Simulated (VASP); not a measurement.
## CaCo2: single point with PBEsol

Crystal: CaCo2.

```
Ca Co
1.0
     3.72188    0.00000    0.00000
    -1.86094    3.22324    0.00000
     0.00000    0.00000    4.22707
Ca Co
1 2
Direct
  0.00000 0.00000 0.00000
  0.33333 0.66667 0.50000
  0.66667 0.33333 0.50000
```

```
Program             : VASP 6.6.1
Task                : single point
Functional          : PBEsol
Potentials or basis : VASP PAW PBE potentials, release 64 (Ca_sv, Co_sv)
Cutoff              : 690 eV
k mesh              : 10 × 10 × 8
Occupations         : gaussian, width 0.05 eV
Spin                : collinear spin, ferromagnetic start
Starting moments    : [0.0, 1.33, 1.33] μB
```

The pressure is 3.3 GPa, the net moment is 2.13 μB per cell and the site moments are Ca -0.07; Co +1.20 μB. The valence electrons inside the program's atomic spheres are Ca 8.21; Co 15.17.

Levels at points of the mesh, in eV from the Fermi level:
Spin up:
```csv
k point,band 21,band 22,band 23,band 24,band 25,band 26
"(0.00, 0.00, 0.00)",-1.02,-1.02,-0.78,2.39,2.84,3.64
"(0.50, 0.00, 0.00)",-1.59,-0.58,-0.28,0.76,2.66,3.40
"(0.00, 0.00, 0.50)",-2.01,-0.90,-0.90,-0.61,4.61,4.61
"(0.50, 0.00, 0.50)",-0.61,-0.52,-0.27,0.64,1.50,1.88
```
Spin down:
| k point | band 19 | band 20 | band 21 | band 22 | band 23 | band 24 |
| --- | --- | --- | --- | --- | --- | --- |
| (0.00, 0.00, 0.00) | -1.23 | -1.23 | 0.25 | 0.33 | 0.33 | 2.33 |
| (0.50, 0.00, 0.00) | -1.37 | -0.78 | -0.67 | 0.89 | 0.90 | 1.84 |
| (0.00, 0.00, 0.50) | -1.24 | -1.24 | -1.17 | 0.48 | 0.52 | 0.52 |
| (0.50, 0.00, 0.50) | -0.82 | -0.73 | 0.02 | 0.85 | 0.92 | 1.59 |

It took 2.4 min on 1 thread of Intel(R) Xeon(R) 6975P-C (Granite Rapids), with other jobs on the host, peak memory 0.4 GiB.

Caveat: the cell stands under pressure; the PAW data sets were made with another functional, which shifts forces and pressure a little.
